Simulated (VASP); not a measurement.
A run of VASP 6.6.1:

INCAR

```
SYSTEM = MgI2
PREC     = Accurate       ! precision mode
ENCUT    = 520            ! plane-wave cutoff, eV
EDIFF    = 1E-6           ! SCF threshold, eV
ISMEAR   = 0              ! smearing method
SIGMA    = 0.02           ! smearing width, eV
LREAL    = .False.        ! projectors in reciprocal space
LASPH    = .True.         ! aspherical terms in the spheres
NELM     = 80             ! most SCF steps
ALGO     = Normal         ! electronic algorithm
ISIF     = 2              ! what is computed and relaxed
LWAVE    = .False.        ! write WAVECAR
LCHARG   = .False.        ! write CHGCAR
GGA      = PE             ! functional
IBRION   = 2              ! ionic algorithm
NSW      = 60             ! ionic steps
EDIFFG   = -0.008         ! ionic threshold
```

The input KPOINTS:

```
regular mesh
0
Gamma
  6 6 4
  0 0 0
```

The input POSCAR:

```
MgI2
1.0
    4.2076333823      0.0000000000      0.0000000000
   -2.1038166912      3.6439173989      0.0000000000
    0.0000000000      0.0000000000      7.5195841963
Mg I
1 2
Direct
    0.0000000000      0.0000000000      0.0000000000
    0.3333333333      0.6666666667      0.7810543099
    0.6666666667      0.3333333333      0.2189456901
```

Potentials or basis: VASP PAW PBE potentials, release 64 (Mg, I).

Run with:

```bash
$ cat potpaw_PBE.64/Mg/POTCAR potpaw_PBE.64/I/POTCAR > POTCAR
$ mpirun -np 1 vasp_std > vasp.out
```

Hardware: 1 thread of Intel(R) Xeon(R) Platinum 8275CL CPU @ 3.00GHz (Skylake/Cascade Lake) (shared host).

Task: How long does it take, and how much memory?

Result: Wall time 53 s on 1 thread of Intel(R) Xeon(R) Platinum 8275CL CPU @ 3.00GHz (Skylake/Cascade Lake), on a shared host, peak memory 0.25 GiB. Counts: scf iterations 23, k points 24, ion steps 3.
